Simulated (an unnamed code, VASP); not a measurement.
Ag in VASP and in the unnamed code

```
Ag
1.0
    -1.65565    1.65565    1.87288
     1.65565   -1.65565    1.87288
     1.65565    1.65565   -1.87288
Ag
1
Cartesian
  0.0000 0.0000 0.0000
```

Change from the starting cell: strain +0.1312 x Voigt [0, 0, 1, 0, 0, 0], atoms carried along.

Alike in both runs: task single point; functional r2SCAN; k mesh 20 × 20 × 20; occupations gaussian, width 0.15 eV; no spin polarisation.

|  | VASP | unnamed code |
| --- | --- | --- |
| version | VASP 6.6.1 | unnamed code |
| potentials or method | VASP PAW PBE potentials, release 64 (Ag) | scalar-relativistic, plane waves, PAW |
| plane-wave cutoff (eV) | 520 | 500 |
| valence electrons in the cell | 11 | 19 |

|  | VASP | unnamed code | unnamed code less VASP |
| --- | --- | --- | --- |
| gap on the k mesh at the Fermi level (eV) | none | none | - |
| pressure (GPa) | -10.4 | -10.4 | +0.02 |
| traceless stress, the component that is largest in VASP (GPa) | 0.67 | 0.65 | -0.014 |

VASP's potentials were made for PBE, not for r2SCAN. A gap of «none» marks a metal or a gap that the smearing closes. The functional is the same, so the differences come from potentials, cutoffs and numerics. VASP's potentials hold 11 valence electrons a cell and the unnamed code's 19, so a difference there can come from the potentials and not from the codes.

Time and hardware:

- unnamed code: 30 s of wall time on 1 thread of an Intel Xeon at 2.5 GHz (Skylake/Cascade Lake), started by `dft run input.yaml --threads 1 --pin off --max-ram 2560MiB --backend cpu --events-out ev --progress --plain --runs-dir out`.

Each run was timed once on a shared host, so it is rough. A time includes anything else that the run computed. The unnamed code was a development build. These times show the scale of the cost.
